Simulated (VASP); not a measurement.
# Si (a cell with a defect) in VASP: relaxation of the atoms with r2SCAN

Aim: the relaxation of the atoms of Si (a cell with a defect) with r2SCAN.

Everything below comes from runs of VASP 6.6.1. Logs are shortened: lines on timing, memory, paths and dates and some standing lists are left out, and cuts for length are marked.

### 1 The cell of the first run

The cell holds a defect, 15 atoms: a = 7.699 Å, b = 7.699 Å, c = 7.699 Å, α = 60.00°, β = 60.00°, γ = 60.00°.

### 2 Relaxation of the atoms, r2SCAN (atoms taken out)

POSCAR reads:

```
Si
1.0
    0.0000000000      5.4437023800     -5.4437023800
    5.4437023800      5.4437023800      0.0000000000
    5.4437023800      0.0000000000     -5.4437023800
Si
15
Direct
    0.1250000000      0.1250000000      0.1250000000
    0.1250000000      0.6250000000      0.1250000000
    0.6250000000      0.1250000000      0.1250000000
    0.6250000000      0.6250000000      0.1250000000
    0.1250000000      0.1250000000      0.6250000000
    0.1250000000      0.6250000000      0.6250000000
    0.6250000000      0.1250000000      0.6250000000
    0.6250000000      0.6250000000      0.6250000000
    0.2500000000      0.7500000000      0.2500000000
    0.2500000000      0.2500000000      0.2500000000
    0.7500000000      0.7500000000      0.2500000000
    0.2500000000      0.7500000000      0.7500000000
    0.2500000000      0.2500000000      0.7500000000
    0.7500000000      0.7500000000      0.7500000000
    0.7500000000      0.2500000000      0.7500000000
```

INCAR.step1 reads:

```
SYSTEM = Si
PREC     = Accurate       ! precision mode
ENCUT    = 520            ! plane-wave cutoff, eV
ISMEAR   = 0              ! smearing method
SIGMA    = 0.02           ! smearing width, eV
LREAL    = Auto         
LASPH    = .TRUE.         ! aspherical terms in the spheres
NELM     = 100            ! most SCF steps
NELECT   = 58.0         
GGA      = PE             ! functional
ALGO     = Normal         ! electronic algorithm
EDIFF    = 1E-4           ! SCF threshold, eV
LWAVE    = .TRUE.         ! write WAVECAR
LCHARG   = .FALSE.        ! write CHGCAR
```

INCAR.step2 reads:

```
SYSTEM = Si
PREC     = Accurate       ! precision mode
ENCUT    = 520            ! plane-wave cutoff, eV
EDIFF    = 1E-7           ! SCF threshold, eV
ISMEAR   = 0              ! smearing method
SIGMA    = 0.02           ! smearing width, eV
LREAL    = Auto         
LASPH    = .TRUE.         ! aspherical terms in the spheres
NELM     = 100            ! most SCF steps
ALGO     = Normal         ! electronic algorithm
ISIF     = 2              ! what is computed and relaxed
LWAVE    = .FALSE.        ! write WAVECAR
LCHARG   = .FALSE.        ! write CHGCAR
METAGGA  = R2SCAN         ! meta-GGA
LMIXTAU  = .TRUE.       
IBRION   = 2              ! ionic algorithm
NSW      = 80             ! ionic steps
EDIFFG   = -0.02          ! ionic threshold
NELECT   = 58.0         
ISTART   = 1
```

KPOINTS reads:

```
regular mesh
0
G
  2 2 2
  0 0 0
```

Potentials or basis: VASP PAW PBE potentials, release 64 (Si).

Run with:

```
$ cat potpaw_PBE.64/Si/POTCAR > POTCAR
$ cp INCAR.step1 INCAR
$ mpirun -np 1 vasp_std > vasp.out
$ cp INCAR.step2 INCAR
$ mpirun -np 1 vasp_std > vasp.out
```

OUTCAR:

```text
SYSTEM = Si
   PREC = Accurate
   ENCUT = 520
   EDIFF = 1E-7
   ISMEAR = 0
   LREAL = Auto
   LASPH = .TRUE.
   NELM = 100
   ISIF = 2
   METAGGA = R2SCAN
   IBRION = 2
   NSW = 80
   EDIFFG = -0.02
   NELECT = 58.0
   ISTART = 1

 ion  position               nearest neighbor table
   1  0.125  0.125  0.125-   9 2.36  13 2.36  10 2.36
   2  0.125  0.625  0.125-  10 2.36  11 2.36  12 2.36   9 2.36
   3  0.625  0.125  0.125-  10 2.36  11 2.36  15 2.36
   4  0.625  0.625  0.125-   9 2.36  14 2.36  11 2.36
   5  0.125  0.125  0.625-  10 2.36  12 2.36  15 2.36  13 2.36
   6  0.125  0.625  0.625-   9 2.36  13 2.36  14 2.36  12 2.36
   7  0.625  0.125  0.625-  13 2.36  14 2.36  15 2.36
   8  0.625  0.625  0.625-  11 2.36  12 2.36  15 2.36  14 2.36
   9  0.250  0.750  0.250-   1 2.36   4 2.36   6 2.36   2 2.36
  10  0.250  0.250  0.250-   2 2.36   3 2.36   5 2.36   1 2.36
  11  0.750  0.750  0.250-   2 2.36   3 2.36   8 2.36   4 2.36
  12  0.250  0.750  0.750-   2 2.36   5 2.36   8 2.36   6 2.36
  13  0.250  0.250  0.750-   1 2.36   6 2.36   7 2.36   5 2.36
  14  0.750  0.750  0.750-   4 2.36   6 2.36   7 2.36   8 2.36
  15  0.750  0.250  0.750-   3 2.36   5 2.36   8 2.36   7 2.36

  LATTYP: Found a face centered cubic cell.
 ALAT       =    10.8874047600

  Lattice vectors:

 A1 = (   0.0000000000,   5.4437023800,  -5.4437023800)
 A2 = (   5.4437023800,   5.4437023800,   0.0000000000)
 A3 = (   5.4437023800,   0.0000000000,  -5.4437023800)

Analysis of symmetry for initial positions (statically):
=====================================================================
 Subroutine PRICEL returns:
 Original cell was already a primitive cell.

 Routine SETGRP: Setting up the symmetry group for a
 face centered cubic supercell.

 Subroutine GETGRP returns: Found 24 space group operations
 (whereof  4 operations were pure point group operations)
 out of a pool of 48 trial point group operations.

The static configuration has the point symmetry C_2v.
 The point group associated with its full space group is T_d .

Analysis of symmetry for dynamics (positions and initial velocities):
=====================================================================
 Subroutine PRICEL returns:
 Original cell was already a primitive cell.

 Routine SETGRP: Setting up the symmetry group for a
 face centered cubic supercell.

 Subroutine GETGRP returns: Found 24 space group operations
 (whereof  4 operations were pure point group operations)
 out of a pool of 48 trial point group operations.

The dynamic configuration has the point symmetry C_2v.
 The point group associated with its full space group is T_d .

 Subroutine INISYM returns: Found 24 space group operations
 (whereof  4 operations are pure point group operations),
 and found     1 'primitive' translations

----------------------------------------------------------------------------------------

                                     Primitive cell

  volume of cell :     322.6362

  direct lattice vectors                    reciprocal lattice vectors
     0.000000000  5.443702380 -5.443702380    -0.091849254  0.091849254 -0.091849254
     5.443702380  5.443702380  0.000000000     0.091849254  0.091849254  0.091849254
     5.443702380  0.000000000 -5.443702380     0.091849254 -0.091849254 -0.091849254

  length of vectors
     7.698557735  7.698557735  7.698557735     0.159087574  0.159087574  0.159087574

  position of ions in fractional coordinates (direct lattice)
     0.125000000  0.125000000  0.125000000
     0.125000000  0.625000000  0.125000000
     0.625000000  0.125000000  0.125000000
     0.625000000  0.625000000  0.125000000
     0.125000000  0.125000000  0.625000000
     0.125000000  0.625000000  0.625000000
     0.625000000  0.125000000  0.625000000
     0.625000000  0.625000000  0.625000000
     0.250000000  0.750000000  0.250000000
     0.250000000  0.250000000  0.250000000
     0.750000000  0.750000000  0.250000000
     0.250000000  0.750000000  0.750000000
     0.250000000  0.250000000  0.750000000
     0.750000000  0.750000000  0.750000000
     0.750000000  0.250000000  0.750000000

  ion indices of the primitive-cell ions
   primitive index   ion index
                 1           1
                 2           2
                 3           3
                 4           4
                 5           5
                 6           6
                 7           7
                 8           8
                 9           9
                10          10
                11          11
                12          12
                13          13
                14          14
                15          15

----------------------------------------------------------------------------------------

 KPOINTS: regular mesh

Automatic generation of k-mesh.
 Grid dimensions read from file:
 generate k-points for:    2    2    2

 Generating k-lattice:

  Cartesian coordinates                     Fractional coordinates (reciprocal lattice)
    -0.045924627  0.045924627 -0.045924627     0.500000000  0.000000000  0.000000000
     0.045924627  0.045924627  0.045924627     0.000000000  0.500000000  0.000000000
     0.045924627 -0.045924627 -0.045924627     0.000000000  0.000000000  0.500000000

  Length of vectors
     0.079543787  0.079543787  0.079543787

  Shift w.r.t. Gamma in fractional coordinates (k-lattice)
     0.000000000  0.000000000  0.000000000

 Subroutine IBZKPT returns following result:
 ===========================================

 Found      3 irreducible k-points:

 Following reciprocal coordinates:
            Coordinates               Weight
  0.000000  0.000000  0.000000      1.000000
  0.500000  0.000000  0.000000      4.000000
  0.500000  0.500000  0.000000      3.000000
   k-points           NKPTS =      3   k-points in BZ     NKDIM =      3   number of bands    NBANDS=     37
   number of dos      NEDOS =    301   number of ions     NIONS =     15
   total plane-waves  NPLWV = 216000
   dimension x,y,z NGX =    60 NGY =   60 NGZ =   60
   dimension x,y,z NGXF=   120 NGYF=  120 NGZF=  120
   ions per type =              15
   NGX,Y,Z   is equivalent  to a cutoff of  12.96, 12.96, 12.96 a.u.
   NGXF,Y,Z  is equivalent  to a cutoff of  25.91, 25.91, 25.91 a.u.
 SYSTEM =  Si
   PREC   = accura    normal or accurate (medium, high low for compatibility)
   ISTART =      1    job   : 0-new  1-cont  2-samecut
   ICHARG =      0    charge: 1-file 2-atom 10-const
   ISPIN  =      1    spin polarized calculation?
   LNONCOLLINEAR =      F non collinear calculations
   LSORBIT =      F    spin-orbit coupling
   LASPH  =      T    aspherical Exc in radial PAW
   ENCUT  =  520.0 eV  38.22 Ry    6.18 a.u.  14.31 14.31 14.31*2*pi/ulx,y,z
   NELM   =    100;   NELMIN=  2; NELMDL=  0     # of ELM steps
   EDIFF  = 0.1E-06   stopping-criterion for ELM
   LREAL  =      T    real-space projection
   EDIFFG = -.2E-01   stopping-criterion for IOM
   NSW    =     80    number of steps for IOM
   IBRION =      2    ionic relax: 0-MD 1-quasi-New 2-CG
   NFREE  =      1    steps in history (QN), initial steepest desc. (CG)
   ISIF   =      2    stress and relaxation
   ISYM   =      2    0-nonsym 1-usesym 2-fastsym
   POTIM  = 0.5000    time-step for ionic-motion
   TEBEG  =    0.0;   TEEND  =   0.0 temperature during run
   PSTRESS=    0.0 pullay stress
   NELECT =      58.0000    total number of electrons
   NUPDOWN=      -1.0000    fix difference up-down
   EMIN   =  10.00;   EMAX   =-10.00  energy-range for DOS
   EFERMI =   0.00;   METHOD = LEGACY
   ISMEAR =     0;   SIGMA  =   0.02  broadening in eV -4-tet -1-fermi 0-gaus
   EFERMI_NEDOS =   21; number of points for ismear=-14 and -15
   IALGO  =     38    algorithm
   IMIX   =      4    mixing-type and parameters
     AMIX     =   0.40;   BMIX     =  1.00
     AMIX_MAG =   1.60;   BMIX_MAG =  1.00
  volume/ion in A,a.u.               =      21.51       145.15
  Fermi-wavevector in a.u.,A,eV,Ry     =   0.923946  1.746004 11.614963  0.853676
  Thomas-Fermi vector in A             =   2.049638
   LORBIT       =      0    0 simple, 1 ext, 2 COOP (PROOUT), +10 PAW based schemes
   METAGGA = R2SCAN    functional components
   LHFCALC =     F    Hartree Fock is set to
   AEXX    =    0.0000 exact exchange contribution
   IVDW    =     0    specifies the selected vdW correction
   LEPSILON=     F    determine dielectric tensor
   LRPA    =     F    only Hartree local field effects (RPA)
 conjugate gradient relaxation of ions
 non-spin polarized calculation
 Gauss-broadening in eV      SIGMA  =   0.02
  energy-cutoff  :      520.00
  volume of cell :      322.64
 maximum number of plane-waves:      8694
 NGX is ok and might be reduce to    60

--------------------------------------- Ionic step        1  -------------------------------------------

 number of electron      58.0000005 magnetization

 Free energy of the ion-electron system (eV)
  ---------------------------------------------------
  ext. energy  EPLUGINS =         0.00000000
  ---------------------------------------------------
  free energy    TOTEN  =      -136.78787868 eV

  energy without entropy =     -136.77352314  energy(sigma->0) =     -136.78070091

------------------------ aborting loop because EDIFF is reached ----------------------------------------

  FORCE on cell =-STRESS in cart. coord.  units (eV):
  Direction    XX          YY          ZZ          XY          YZ          ZX
  --------------------------------------------------------------------------------------
  -------------------------------------------------------------------------------------
  Total      -21.1187115    -21.1187115    -21.1187115      0.0000000      0.0000000      0.0000000
  in kB     -104.8732881   -104.8732881   -104.8732881      0.0000000      0.0000000      0.0000000
  external PRESSURE =    -104.8732881 kB  Pullay stress =       0.0000000 kB
[... 128 lines left out ...]
  FREE ENERGIE OF THE ION-ELECTRON SYSTEM (eV)
  ---------------------------------------------------
  free  energy   TOTEN  =      -136.8952913078 eV

  energy  without entropy=     -136.8952826758  energy(sigma->0) =     -136.89528699

[... ionic steps 4 to 22 ...]

--------------------------------------- Ionic step       23  -------------------------------------------

 number of electron      58.0000001 magnetization

------------------------ aborting loop because EDIFF is reached ----------------------------------------
[... 93 lines left out ...]
--------------------------------------- Ionic step       25  -------------------------------------------

 number of electron      58.0000001 magnetization

 Free energy of the ion-electron system (eV)
  ---------------------------------------------------
  ext. energy  EPLUGINS =         0.00000000
  ---------------------------------------------------
  free energy    TOTEN  =      -137.96732841 eV

  energy without entropy =     -137.96732841  energy(sigma->0) =     -137.96732841

 E-fermi :   4.2375     XC(G=0):  -9.2419

 val. band max:        4.1398327106   @ k =   0.0000   0.0000   0.0000
 cond. band min:       5.8087857041   @ k =   0.5000   0.0000   0.0000
 fundamental gap:      1.6689529935
 Fermi energy:         4.2375168090

 k-point     1 :       0.0000    0.0000    0.0000
  band No.  band energies     occupation
      1      -7.6279      2.00000
      2      -5.1913      2.00000
      3      -5.1913      2.00000
      4      -5.1913      2.00000
      5      -5.1625      2.00000
      6      -3.3034      2.00000
[... 29 lines left out ...]
     36       6.8636      0.00000
     37       6.8636      0.00000

 k-point     2 :       0.5000    0.0000    0.0000
  band No.  band energies     occupation
      1      -7.1108      2.00000
      2      -6.5390      2.00000
      3      -5.0156      2.00000
      4      -4.7868      2.00000
      5      -4.7868      2.00000
      6      -4.6854      2.00000
[... 29 lines left out ...]
     36       7.5578      0.00000
     37       7.5578      0.00000

 k-point     3 :       0.5000    0.5000    0.0000
  band No.  band energies     occupation
      1      -6.9625      2.00000
      2      -6.1807      2.00000
      3      -5.7753      2.00000
      4      -5.4086      2.00000
      5      -5.4086      2.00000
      6      -4.3461      2.00000
[... 71 lines left out ...]
  FREE ENERGIE OF THE ION-ELECTRON SYSTEM (eV)
  ---------------------------------------------------
  free  energy   TOTEN  =      -137.9673284084 eV

  energy  without entropy=     -137.9673284084  energy(sigma->0) =     -137.96732841

 reached required accuracy - stopping structural energy minimisation
```

Wall time 39 min (1 thread of Intel Xeon 6975P-C (Granite Rapids), shared host); peak memory 0.56 GiB.

Results:

| Item | Value |
| --- | --- |
| Free energy | -137.9673 eV |
| Energy gained by relaxing | 78.6 meV/atom |
| Ionic steps | 25 |
| Largest force after relaxing | 0.014 eV/Å |

Forces in eV/Å, atoms in the order of the input:
```
Si   0.008 -0.008  0.008
Si  -0.003  0.003  0.003
Si   0.008  0.008 -0.008
Si  -0.008 -0.008 -0.008
Si  -0.003 -0.003 -0.003
Si   0.003  0.003 -0.003
Si  -0.008  0.008  0.008
Si   0.003 -0.003  0.003
Si   0.000  0.007  0.000
Si  -0.007  0.000  0.000
Si   0.000  0.000  0.007
Si   0.000  0.000  0.000
Si   0.000  0.000 -0.007
Si   0.007  0.000  0.000
Si   0.000 -0.007  0.000
```

The path:
```tsv
step	energy change (eV)	largest force (eV/Å)	pressure (GPa)
1	0.0000	0.3271	-10.49
2	-0.0335	0.4416	-10.17
3	-0.1074	0.6563	-9.38
4	-0.1054	0.8867	-9.13
5	-0.1101	0.7594	-9.27
6	-0.1195	0.7800	-9.20
7	-0.1414	0.8427	-9.02
8	-0.1629	1.0258	-8.55
9	-0.2735	1.6668	-7.48
10	-0.4150	2.2537	-6.53
11	-0.4244	2.1523	-6.71
12	-0.4579	2.1400	-6.65
13	-0.5421	2.1028	-6.51
14	-0.6404	2.0199	-6.25
15	-0.4825	1.8609	-5.70
16	-0.6519	1.9898	-6.18
17	-0.7599	1.7951	-6.23
18	-1.0104	1.1846	-6.32
19	-1.1721	0.1980	-6.16
20	-1.1775	0.0955	-6.22
21	-1.1773	0.1169	-6.21
22	-1.1782	0.0891	-6.23
23	-1.1792	0.0444	-6.27
24	-1.1794	0.0248	-6.28
25	-1.1794	0.0141	-6.29
```

Final structure:
```xyz
15
Lattice="0.0000 5.4437 -5.4437 5.4437 5.4437 0.0000 5.4437 0.0000 -5.4437" Properties=species:S:1:pos:R:3 pbc="T T T"
Si    1.0621    1.6597   -1.6597
Si    4.0569    4.1087   -1.3350
Si    1.0621    3.7840   -3.7840
Si    4.3816    7.1034   -3.7840
Si    4.0569    1.3350   -4.1087
Si    6.8305    4.1087   -4.1087
Si    4.3816    3.7840   -7.1034
Si    6.8305    6.7787   -6.7787
Si    5.4437    5.3514   -2.7219
Si    2.8141    2.7219   -2.7219
Si    5.4437    8.1656   -5.5360
Si    8.1656    5.4437   -5.4437
Si    5.4437    2.7219   -5.3514
Si    8.0733    8.1656   -8.1656
Si    5.4437    5.5360   -8.1656
```

Levels at points of the mesh, in eV from the Fermi level:
```
           k point  band 25  band 26  band 27  band 28  band 29  band 30  band 31  band 32  band 33  band 34
(0.00, 0.00, 0.00)    -0.10    -0.10    -0.10    -0.10    -0.10     1.60     1.79     1.79     1.79     2.48
(0.50, 0.00, 0.00)    -1.08    -1.08    -0.89    -0.14    -0.14     1.57     2.28     2.51     2.51     2.53
(0.50, 0.50, 0.00)    -1.22    -1.02    -1.02    -0.67    -0.11     1.64     2.41     2.65     2.80     2.80
```

Caveat: the k points lie up to 0.50 Å⁻¹ apart; the cell carries a net charge on a neutralising background, which shifts energy and pressure; the cell differs from its parent crystal (atoms taken out); the cell is charged against a uniform background, so pressure and absolute levels hang on convention; the PAW data sets were made with another functional, which shifts forces and pressure a little.
